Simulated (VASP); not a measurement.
# C (P6/mmm) in VASP: relaxation of cell and atoms with PBE

Aim: the relaxation of cell and atoms of C with PBE.

Everything below comes from runs of VASP 6.6.1. Logs are shortened: lines on timing, memory, paths and dates and some standing lists are left out, and cuts for length are marked.

## Step 1: The cell of the first run

The structure is hexagonal, space group P6/mmm (No. 191). Conventional cell: a = 2.466 Å, b = 2.466 Å, c = 4.095 Å, α = 90.00°, β = 90.00°, γ = 120.00°. Within 1.9 Å of C (site symmetry -6m2) lie 3 C at 1.42 Å.

## Step 2: Relaxation of cell and atoms, PBE

File INCAR:

```
ALGO = Normal ; EDIFF = 1E-6
EDIFFG = -0.01 ; ENCUT = 600
GGA = PE ; IBRION = 2
ISIF = 3 ; ISMEAR = 0
LASPH = True ; LCHARG = False
LREAL = False ; LWAVE = False
NELM = 80 ; NSW = 100
PREC = Accurate ; SIGMA = 0.1
```

File KPOINTS:

```
k-points
0
Gamma
  24 24 14
```

File POSCAR:

```
C
1.0
    2.4664549776      0.0000000000      0.0000000000
   -1.2332274888      2.1360126679      0.0000000000
    0.0000000000      0.0000000000      4.0952436232
C
2
Direct
    0.3333333333      0.6666666667      0.5000000000
    0.6666666667      0.3333333333      0.5000000000
```

Potentials or basis: VASP PAW PBE potentials, release 64 (C).

Started as:

```bash
> cat potpaw_PBE.64/C/POTCAR > POTCAR
> mpirun -np 1 vasp_std > vasp.out
```

OUTCAR:

```text
EDIFF = 1E-6
   EDIFFG = -0.01
   ENCUT = 600
   GGA = PE
   IBRION = 2
   ISIF = 3
   ISMEAR = 0
   LASPH = True
   LREAL = False
   NELM = 80
   NSW = 100
   PREC = Accurate

 ion  position               nearest neighbor table
   1  0.333  0.667  0.500-   2 1.42   2 1.42   2 1.42
   2  0.667  0.333  0.500-   1 1.42   1 1.42   1 1.42

  LATTYP: Found a hexagonal cell.
 ALAT       =     2.4664549776
 C/A-ratio  =     1.6603763946

  Lattice vectors:

 A1 = (   2.4664549776,   0.0000000000,   0.0000000000)
 A2 = (  -1.2332274888,   2.1360126679,   0.0000000000)
 A3 = (   0.0000000000,   0.0000000000,   4.0952436232)

Analysis of symmetry for initial positions (statically):
=====================================================================
 Subroutine PRICEL returns:
 Original cell was already a primitive cell.

 Routine SETGRP: Setting up the symmetry group for a
 hexagonal supercell.

 Subroutine GETGRP returns: Found 24 space group operations
 (whereof 24 operations were pure point group operations)
 out of a pool of 24 trial point group operations.

The static configuration has the point symmetry D_6h.

Analysis of symmetry for dynamics (positions and initial velocities):
=====================================================================
 Subroutine PRICEL returns:
 Original cell was already a primitive cell.

 Routine SETGRP: Setting up the symmetry group for a
 hexagonal supercell.

 Subroutine GETGRP returns: Found 24 space group operations
 (whereof 24 operations were pure point group operations)
 out of a pool of 24 trial point group operations.

The dynamic configuration has the point symmetry D_6h.

 Subroutine INISYM returns: Found 24 space group operations
 (whereof 24 operations are pure point group operations),
 and found     1 'primitive' translations

----------------------------------------------------------------------------------------

                                     Primitive cell

  volume of cell :      21.5753

  direct lattice vectors                    reciprocal lattice vectors
     2.466454978  0.000000000  0.000000000     0.405440200  0.234081009  0.000000000
    -1.233227489  2.136012668  0.000000000     0.000000000  0.468162017  0.000000000
     0.000000000  0.000000000  4.095243623     0.000000000  0.000000000  0.244185717

  length of vectors
     2.466454978  2.466454978  4.095243623     0.468162017  0.468162017  0.244185717

  position of ions in fractional coordinates (direct lattice)
     0.333333333  0.666666667  0.500000000
     0.666666667  0.333333333  0.500000000

  ion indices of the primitive-cell ions
   primitive index   ion index
                 1           1
                 2           2

----------------------------------------------------------------------------------------

 KPOINTS: k-points

Automatic generation of k-mesh.
 Grid dimensions read from file:
 generate k-points for:   24   24   14

 Generating k-lattice:

  Cartesian coordinates                     Fractional coordinates (reciprocal lattice)
     0.016893342  0.009753375  0.000000000     0.041666667 -0.000000000  0.000000000
     0.000000000  0.019506751  0.000000000     0.000000000  0.041666667  0.000000000
     0.000000000  0.000000000  0.017441837     0.000000000  0.000000000  0.071428571

  Length of vectors
     0.019506751  0.019506751  0.017441837

  Shift w.r.t. Gamma in fractional coordinates (k-lattice)
     0.000000000  0.000000000  0.000000000

 Subroutine IBZKPT returns following result:
 ===========================================

 Found    488 irreducible k-points:

 Following reciprocal coordinates:
            Coordinates               Weight
  0.000000  0.000000  0.000000      1.000000
  0.041667  0.000000  0.000000      6.000000
  0.083333  0.000000  0.000000      6.000000
  0.125000  0.000000  0.000000      6.000000
  0.166667  0.000000  0.000000      6.000000
  0.208333  0.000000  0.000000      6.000000
[... 16 lines left out ...]
  0.416667  0.041667  0.000000     12.000000
  0.458333  0.041667  0.000000     12.000000
 [... further k-points ...]
   k-points           NKPTS =    488   k-points in BZ     NKDIM =    488   number of bands    NBANDS=      8
   number of dos      NEDOS =    301   number of ions     NIONS =      2
   total plane-waves  NPLWV =  14400
   dimension x,y,z NGX =    20 NGY =   20 NGZ =   36
   dimension x,y,z NGXF=    40 NGYF=   40 NGZF=   72
   ions per type =               2
   NGX,Y,Z   is equivalent  to a cutoff of  13.48, 13.48, 14.61 a.u.
   NGXF,Y,Z  is equivalent  to a cutoff of  26.96, 26.96, 29.23 a.u.
 SYSTEM =  unknown system
   PREC   = accura    normal or accurate (medium, high low for compatibility)
   ISTART =      0    job   : 0-new  1-cont  2-samecut
   ICHARG =      2    charge: 1-file 2-atom 10-const
   ISPIN  =      1    spin polarized calculation?
   LNONCOLLINEAR =      F non collinear calculations
   LSORBIT =      F    spin-orbit coupling
   LASPH  =      T    aspherical Exc in radial PAW
   ENCUT  =  600.0 eV  44.10 Ry    6.64 a.u.   4.93  4.93  8.18*2*pi/ulx,y,z
   NELM   =     80;   NELMIN=  2; NELMDL= -5     # of ELM steps
   EDIFF  = 0.1E-05   stopping-criterion for ELM
   LREAL  =      F    real-space projection
   EDIFFG = -.1E-01   stopping-criterion for IOM
   NSW    =    100    number of steps for IOM
   IBRION =      2    ionic relax: 0-MD 1-quasi-New 2-CG
   NFREE  =      1    steps in history (QN), initial steepest desc. (CG)
   ISIF   =      3    stress and relaxation
   ISYM   =      2    0-nonsym 1-usesym 2-fastsym
   POTIM  = 0.5000    time-step for ionic-motion
   TEBEG  =    0.0;   TEEND  =   0.0 temperature during run
   PSTRESS=    0.0 pullay stress
   NELECT =       8.0000    total number of electrons
   NUPDOWN=      -1.0000    fix difference up-down
   EMIN   =  10.00;   EMAX   =-10.00  energy-range for DOS
   EFERMI =   0.00;   METHOD = LEGACY
   ISMEAR =     0;   SIGMA  =   0.10  broadening in eV -4-tet -1-fermi 0-gaus
   EFERMI_NEDOS =   21; number of points for ismear=-14 and -15
   IALGO  =     38    algorithm
   IMIX   =      4    mixing-type and parameters
     AMIX     =   0.40;   BMIX     =  1.00
     AMIX_MAG =   1.60;   BMIX_MAG =  1.00
  volume/ion in A,a.u.               =      10.79        72.80
  Fermi-wavevector in a.u.,A,eV,Ry     =   1.176123  2.222549 18.820452  1.383264
  Thomas-Fermi vector in A             =   2.312492
   LORBIT       =      0    0 simple, 1 ext, 2 COOP (PROOUT), +10 PAW based schemes
   GGA     = PE    functional components
   LHFCALC =     F    Hartree Fock is set to
   AEXX    =    0.0000 exact exchange contribution
   IVDW    =     0    specifies the selected vdW correction
   LEPSILON=     F    determine dielectric tensor
   LRPA    =     F    only Hartree local field effects (RPA)
 conjugate gradient relaxation of ions
 non-spin polarized calculation
 Gauss-broadening in eV      SIGMA  =   0.10
  energy-cutoff  :      600.00
  volume of cell :       21.58
 maximum number of plane-waves:       756
 NGX is ok and might be reduce to    20

 number of electron       8.0000000 magnetization

 Free energy of the ion-electron system (eV)
  ---------------------------------------------------
  ext. energy  EPLUGINS =         0.00000000
  ---------------------------------------------------
  free energy    TOTEN  =       -18.45554886 eV

  energy without entropy =      -18.45541075  energy(sigma->0) =      -18.45547981

 E-fermi :   3.0813     XC(G=0):  -8.9733

 val. band max:        3.0407072849   @ k =   0.3333   0.3333   0.2857
 cond. band min:       3.1204362866   @ k =   0.3333   0.3333   0.2143
 fundamental gap:      0.0797290017
 Fermi energy:         3.0812637501

 k-point     1 :       0.0000    0.0000    0.0000
  band No.  band energies     occupation
      1     -16.4590      2.00000
      2      -4.2054      2.00000
      3       0.0378      2.00000
      4       0.0378      2.00000
      5       6.2923      0.00000
      6      11.3800      0.00000
      7      11.3800      0.00000
      8      14.5349      0.00000

 k-point     2 :       0.0417    0.0000    0.0000
  band No.  band energies     occupation
      1     -16.4179      2.00000
      2      -4.1571      2.00000
      3      -0.1318      2.00000
      4      -0.0514      2.00000
      5       6.3453      0.00000
      6      11.4040      0.00000
      7      11.5585      0.00000
      8      14.3937      0.00000

 k-point     3 :       0.0833    0.0000    0.0000
  band No.  band energies     occupation
      1     -16.2947      2.00000
      2      -4.0124      2.00000
      3      -0.6142      2.00000
      4      -0.3007      2.00000
      5       6.5045      0.00000
      6      11.4474      0.00000
      7      12.0745      0.00000
      8      13.9833      0.00000

 k-point     4 :       0.1250    0.0000    0.0000
  band No.  band energies     occupation
      1     -16.0898      2.00000
      2      -3.7725      2.00000
      3      -1.3461      2.00000
      4      -0.6650      2.00000
      5       6.7701      0.00000
      6      11.4542      0.00000
      7      12.8793      0.00000
      8      13.3380      0.00000

 k-point     5 :       0.1667    0.0000    0.0000
  band No.  band energies     occupation
      1     -15.8037      2.00000
      2      -3.4391      2.00000
      3      -2.2542      2.00000
      4      -1.0929      2.00000
      5       7.1419      0.00000
      6      11.3921      0.00000
      7      12.5030      0.00000
      8      13.9145      0.00000
[... 177 lines left out ...]
 k-point    22 :       0.3750    0.0417    0.0000
  band No.  band energies     occupation
      1     -12.8162      2.00000
      2      -8.1351      2.00000
      3      -3.2230      2.00000
      4      -0.1858      2.00000
      5       6.5687      0.00000
      6      10.6699      0.00000
      7      11.1765      0.00000
      8      16.8448      0.00000

 k-point    23 :       0.4167    0.0417    0.0000
  band No.  band energies     occupation
      1     -12.0656      2.00000
      2      -9.1241      2.00000
      3      -3.3846      2.00000
      4       0.4620      2.00000
      5       5.6830      0.00000
      6      10.6337      0.00000
      7      12.1570      0.00000
      8      15.6797      0.00000

 k-point    24 :       0.4583    0.0417    0.0000
  band No.  band energies     occupation
      1     -11.3514      2.00000
      2      -9.9595      2.00000
      3      -3.4661      2.00000
      4       0.8970      2.00000
      5       5.1264      0.00000
      6      10.5965      0.00000
      7      13.2554      0.00000
      8      14.4729      0.00000

 [... further k-points ...]

------------------------ aborting loop because EDIFF is reached ----------------------------------------

  FORCE on cell =-STRESS in cart. coord.  units (eV):
  Direction    XX          YY          ZZ          XY          YZ          ZX
  --------------------------------------------------------------------------------------
  -------------------------------------------------------------------------------------
  Total        0.0146259      0.0146259      0.0189755     -0.0000000      0.0000000      0.0000000
  in kB        1.0861192      1.0861192      1.4091137     -0.0000000      0.0000000      0.0000000
  external PRESSURE =       1.1937840 kB  Pullay stress =       0.0000000 kB

 VOLUME and BASIS-vectors are now :
 -----------------------------------------------------------------------------
  energy-cutoff  :      600.00
  volume of cell :       21.58
      direct lattice vectors                 reciprocal lattice vectors
     2.466454978  0.000000000  0.000000000     0.405440200  0.234081009  0.000000000
    -1.233227489  2.136012668  0.000000000     0.000000000  0.468162017  0.000000000
     0.000000000  0.000000000  4.095243623     0.000000000  0.000000000  0.244185717

 POSITION                                       TOTAL-FORCE (eV/Angst)
 -----------------------------------------------------------------------------------
     -0.00000      1.42401      2.04762         0.000000     -0.000000      0.000000
      1.23323      0.71200      2.04762        -0.000000      0.000000     -0.000000
 -----------------------------------------------------------------------------------
    total drift:                                0.000000      0.000000     -0.000000

  FREE ENERGIE OF THE ION-ELECTRON SYSTEM (eV)
  ---------------------------------------------------
  free  energy   TOTEN  =       -18.4555488648 eV

  energy  without entropy=      -18.4554107517  energy(sigma->0) =      -18.45547981

 reached required accuracy - stopping structural energy minimisation
```

Run time: 56 s. Hardware: 1 thread of Intel Xeon Platinum 8259CL at 2.50GHz (Skylake/Cascade Lake), shared host; peak memory 0.2 GiB.

Results:

* Free energy: -18.4555 eV
* Pressure after relaxing: 0.1 GPa
* Band gap on the k mesh: zero (bands 4 and 5 overlap by 0.36 eV)

Final structure:
```cif
data_structure
_symmetry_space_group_name_H-M 'P 1'
_symmetry_Int_Tables_number 1
_cell_length_a 2.4665
_cell_length_b 2.4665
_cell_length_c 4.0952
_cell_angle_alpha 90.000
_cell_angle_beta 90.000
_cell_angle_gamma 120.000
_cell_volume 21.58
loop_
_atom_site_label
_atom_site_type_symbol
_atom_site_fract_x
_atom_site_fract_y
_atom_site_fract_z
_atom_site_occupancy
C1 C 0.33333 0.66667 0.50000 1
C2 C 0.66667 0.33333 0.50000 1
```

Levels at points of the mesh, in eV from the Fermi level:
| k point | band 1 | band 2 | band 3 | band 4 | band 5 | band 6 | band 7 | band 8 |
| --- | --- | --- | --- | --- | --- | --- | --- | --- |
| (0.00, 0.00, 0.00) | -19.54 | -7.29 | -3.04 | -3.04 | 3.21 | 8.30 | 8.30 | 11.45 |
| (0.50, 0.00, 0.00) | -14.29 | -13.25 | -6.42 | -2.16 | 1.98 | 7.33 | 10.60 | 10.88 |
| (0.00, 0.00, 0.50) | -19.49 | -7.92 | -3.04 | -3.04 | 6.91 | 8.31 | 8.31 | 11.38 |
| (0.50, 0.00, 0.50) | -14.26 | -13.22 | -6.41 | -2.55 | 1.39 | 7.40 | 12.59 | 14.20 |

Caveat: this functional lacks dispersion, which binds layers or chains, so the pressure and a relaxed spacing across them are unreliable.

The gap in the log of VASP goes by the Fermi energy; the results here count the filled bands.